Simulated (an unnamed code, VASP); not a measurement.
One calculation of NiO, two programs

INCAR

```
SYSTEM = NiO
ALGO = Normal
EDIFF = 1E-6
ENCUT = 600
GGA = PE
GGA_COMPAT = .FALSE.
ISIF = 2
ISMEAR = -1
ISPIN = 2
IVDW = 12
LASPH = .TRUE.
LCHARG = .FALSE.
LMAXMIX = 4
LORBIT = 11
LREAL = .FALSE.
LWAVE = .FALSE.
MAGMOM = 2 0
NBANDS = 19
NELM = 200
PREC = Accurate
SIGMA = 0.15
```

KPOINTS

```
k-points
0
G
  13 13 13
  0 0 0
```

File POSCAR:

```
NiO
1.0
    0.0000000000      2.0859000000      2.0859000000
    2.0859000000      0.0000000000      2.0859000000
    2.0859000000      2.0859000000      0.0000000000
Ni O
1 1
Direct
    0.0000000000      0.0000000000      0.0000000000
    0.5000000000      0.5000000000      0.5000000000
```

Input for the unnamed code:

```yaml
crystal:
  lattice:
    - [0.0, 2.0859, 2.0859]
    - [2.0859, 0.0, 2.0859]
    - [2.0859, 2.0859, 0.0]
  atoms:
    - { symbol: Ni, position: [0.0, 0.0, 0.0] }
    - { symbol: O, position: [0.5, 0.5, 0.5] }
basis:
  ecutwfc: 517.016338673772
kpoints:
  mp_grid:
    grid: [13, 13, 13]
hamiltonian:
  xc: pbe
  dispersion: d3bj
  hubbard:
    - { species: Ni, l: d, u_eff: 0.0 }
magnetization:
  spin_polarized: true
  per_species:
    Ni: 2.0
scf:
  occupations:
    method: fermi_dirac
    width: 0.15
output:
  eigenvalues: true
```

Alike in both runs: task single point; functional PBE; dispersion D3(BJ); k mesh 13 × 13 × 13; occupations fermi-dirac, width 0.15 eV; collinear spin.

|  | VASP | unnamed code |
| --- | --- | --- |
| version | VASP 6.6.1 | unnamed code |
| potentials or method | VASP PAW PBE potentials, release 64 (Ni, O), cutoff 600 eV | plane waves, PAW |
| valence electrons in the cell | 16 | 24 |

VASP gave:

| Property | Result |
| --- | --- |
| gap on the k mesh at the Fermi level (eV) | none |
| net moment per atom (μB) | 0.77 |
| size of the moment on the site where the two differ most (μB) | 0.22 |

Question: Which values does the unnamed code return?

Answer: gap on the k mesh at the Fermi level (eV): none; net moment per atom (μB): 0.80; size of the moment on the site where the two differ most (μB): 0.24.

Site moments also hang on the region over which each program counts them. A gap of «none» marks a metal or a gap that the smearing closes. VASP's potentials hold 16 valence electrons a cell and the unnamed code's 24, so a difference there can come from the potentials and not from the codes.
